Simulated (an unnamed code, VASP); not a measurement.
# One calculation of Zr2O, two programs

File POSCAR:

```
Zr2O
1.0
    3.3392901555      0.0000000000      0.0000000000
    0.0000000000      3.3392901555      0.0000000000
    0.0000000000      0.0000000000     10.1535783982
Zr O
4 2
Direct
    0.0000000000      0.5000000000      0.1249387378
    0.0000000000      0.5000000000      0.6249387378
    0.5000000000      0.0000000000      0.3750612622
    0.5000000000      0.0000000000      0.8750612622
    0.0000000000      0.0000000000      0.0000000000
    0.5000000000      0.5000000000      0.5000000000
```

File INCAR.step1:

```
PREC = Accurate
ENCUT = 600
ISMEAR = 0
SIGMA = 0.1
LREAL = F
LASPH = T
NELM = 80
GGA = PE
ALGO = Normal
EDIFF = 1E-4
LWAVE = T
LCHARG = F
```

Contents of INCAR.step2:

```
PREC = Accurate
ENCUT = 600
EDIFF = 1E-6
ISMEAR = 0
SIGMA = 0.1
LREAL = F
LASPH = T
NELM = 80
ALGO = Normal
ISIF = 3
LWAVE = F
LCHARG = F
METAGGA = R2SCAN
LMIXTAU = T
IBRION = 2
NSW = 90
EDIFFG = -0.04
ISTART = 1
```

Contents of KPOINTS:

```
Automatic mesh
0
Gamma
  6 6 2
```

Input for the unnamed code:

```yaml
crystal:
  lattice:
    - [3.3392901555, 0.0, 0.0]
    - [0.0, 3.3392901555, 0.0]
    - [0.0, 0.0, 10.1535783982]
  atoms:
    - { symbol: Zr, position: [0.0, 0.5, 0.1249387378] }
    - { symbol: Zr, position: [0.0, 0.5, 0.6249387378] }
    - { symbol: Zr, position: [0.5, 0.0, 0.3750612622] }
    - { symbol: Zr, position: [0.5, 0.0, 0.8750612622] }
    - { symbol: O, position: [0.0, 0.0, 0.0] }
    - { symbol: O, position: [0.5, 0.5, 0.5] }
basis:
  ecutwfc: 500
kpoints:
  mp_grid: { grid: [6, 6, 2] }
hamiltonian:
  xc: r2scan
scf:
  occupations: { method: gaussian, width: 0.1 }
  lower_state_search: "off"
output:
  forces: true
  stress: true
  eigenvalues: true
relax:
  adjacent_minimum: "off"
  f_tol: 0.04
  max_steps: 70
  cell: { stress_tol: 0.4 }
```

Alike in both runs: task relaxation of cell and atoms; functional r2SCAN; k mesh 6 × 6 × 2; occupations gaussian, width 0.1 eV; no spin polarisation.

|  | VASP | unnamed code |
| --- | --- | --- |
| version | VASP 6.6.1 | unnamed code |
| potentials or method | VASP PAW PBE potentials, release 64 (Zr_sv, O) | scalar-relativistic, plane waves, PAW |
| plane-wave cutoff (eV) | 600 | 500 |
| valence electrons in the cell | 60 | 60 |

VASP gave:

```
gap on the k mesh at the Fermi level, each at its own relaxed structure (eV)  : none
relaxed volume (Å³/atom)                                                      : 18.73
relaxed length of the cell vector where the two differ most in proportion (Å) : 10.178
```

Task: What did the unnamed code give for the same quantities?

Result: gap on the k mesh at the Fermi level, each at its own relaxed structure (eV): none; relaxed volume (Å³/atom): 18.79; relaxed length of the cell vector where the two differ most in proportion (Å): 10.131.

VASP's potentials were made for PBE, not for r2SCAN. A gap of «none» marks a metal or a gap that the smearing closes.

Run times:

|  | unnamed code | VASP |
| --- | --- | --- |
| wall time | 47 s | not given |
| run on | 1 thread | 1 core |
| processor | Arm Neoverse V2 | AMD EPYC 9R45 (Zen 5) |
| launch command | `dft run input.yaml --threads 1 --pin off --max-ram 3072MiB --backend cpu --events-out ev --progress --plain --runs-dir out` | `mpirun -np 1 vasp_std > vasp.out` |

Each run was timed once on a host shared with other jobs, which can slow it. The unnamed code's time covers its whole relaxation, of 4 steps. The unnamed code was a development build. These times show the scale of the cost.
